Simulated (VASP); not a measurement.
Set up this calculation in VASP 6.6.1, as the native input.

| Quantity | Value |
| --- | --- |
| Task | single point |
| Functional | PBE |
| Potentials or basis | VASP PAW PBE potentials, release 64 (B, P, Al, N) |
| Cutoff | 520 eV |
| k mesh | 8 × 6 × 4 |
| Occupations | gaussian, width 0.03 eV |
| Spin | no spin polarisation |
| Dipole correction | no |
| Further INCAR settings | ALGO = Normal; EDIFF = 1e-06; NBANDS = 26 |

The structure of AlBPN (an interface model) (v.c) lies in POSCAR:

```
AlBPN
1.0
    3.2160327198      0.0000000000      0.0000000000
    0.0000000000      4.5481570196      0.0000000000
    0.0000000000      0.0000000000      6.3441342884
B P Al N
2 2 2 2
Direct
    0.0000000000     -0.0499847594     -0.0230992079
    0.5000000000      0.4500152406      0.2787208153
    0.5000000000      0.2050208270      0.0164211622
    0.0000000000      0.7050208270      0.2392004452
    0.0000000000      0.0544882871      0.5172049621
    0.5000000000      0.5544882871      0.7384166453
    0.5000000000      0.2904756453      0.5009380156
    0.0000000000      0.7904756453      0.7546835918
```

One way to write it, as run:

INCAR

```
SYSTEM = AlBPN
PREC = Accurate
ENCUT = 520
EDIFF = 1E-6
ISMEAR = 0
SIGMA = 0.03
LREAL = .FALSE.
LASPH = .TRUE.
NELM = 120
ALGO = Normal
ISIF = 2
LWAVE = .FALSE.
LCHARG = .TRUE.
GGA = PE
LELF = .TRUE.
LVHAR = .TRUE.
NBANDS = 26
GGA_COMPAT = .FALSE.
```

KPOINTS

```
regular mesh
0
G
  8 6 4
  0 0 0
```

Potentials or basis: VASP PAW PBE potentials, release 64 (B, P, Al, N).

Launch:

```console
$ cat potpaw_PBE.64/B/POTCAR potpaw_PBE.64/P/POTCAR potpaw_PBE.64/Al/POTCAR potpaw_PBE.64/N/POTCAR > POTCAR
$ mpirun -np 1 vasp_std > vasp.out
```

Results of the run:

```yaml
Pressure: -1.3 GPa
Largest_force: 0.026 eV/Å
Band_gap_on_the_k_mesh: 1.00 eV, indirect (least direct gap 1.45 eV)
```

Run time: 2.9 min on 1 thread of Intel Xeon 8259CL, with other jobs on the host, peak memory 0.28 GiB.
